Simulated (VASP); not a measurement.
A run of VASP 6.6.1 is set up as follows.

The input POSCAR:

```
CaO
1.0
    0.0000000000      2.5712122682      2.5712122682
    2.5712122682      0.0000000000      2.5712122682
    2.5712122682      2.5712122682      0.0000000000
Ca O
1 1
Direct
    0.0000000000      0.0000000000      0.0000000000
    0.2500000000      0.2500000000      0.2500000000
```

Contents of INCAR.step1:

```
SYSTEM = CaO
  PREC = Accurate
  ENCUT = 1480
  ISMEAR = 0
  SIGMA = 0.05
  LREAL = .FALSE.
  LASPH = .TRUE.
  NELM = 120
  NBANDS = 15
  GGA = PE
  ALGO = Normal
  EDIFF = 1E-5
  LWAVE = .TRUE.
  LCHARG = .FALSE.
  GGA_COMPAT = .FALSE.
```

File INCAR.step2:

```
SYSTEM = CaO
  PREC = Accurate
  ENCUT = 1480
  EDIFF = 1E-6
  ISMEAR = 0
  SIGMA = 0.05
  LREAL = .FALSE.
  LASPH = .TRUE.
  NELM = 120
  ALGO = Normal
  ISIF = 2
  LWAVE = .FALSE.
  LCHARG = .TRUE.
  METAGGA = R2SCAN
  LMIXTAU = .TRUE.
  LELF = .TRUE.
  LVHAR = .TRUE.
  NBANDS = 15
  ISTART = 1
  GGA_COMPAT = .FALSE.
```

The input KPOINTS:

```
regular mesh
0
G
  8 8 8
  0 0 0
```

Potentials or basis: VASP PAW PBE potentials, release 64 (Ca_sv, O_h).

Launch:

```console
$ cat potpaw_PBE.64/Ca_sv/POTCAR potpaw_PBE.64/O_h/POTCAR > POTCAR
$ cp INCAR.step1 INCAR
$ mpirun -np 1 vasp_std > vasp.out
$ cp INCAR.step2 INCAR
$ mpirun -np 1 vasp_std > vasp.out
```

Question: Predict the band gap on the k mesh.

Answer: 3.88 eV (least direct gap 4.58 eV).

Question: Predict the pressure.

Answer: 4.6 GPa.

Caveat: the cell stands under pressure; the PAW data sets were made with another functional, which shifts forces and pressure a little. A k mesh can miss the band edges.

Cost: the r2SCAN single point behind this (2 atoms in its input) took 4.3 min of wall time on one MPI rank of AMD EPYC 9R45 (Zen 5). The host was shared with other jobs.
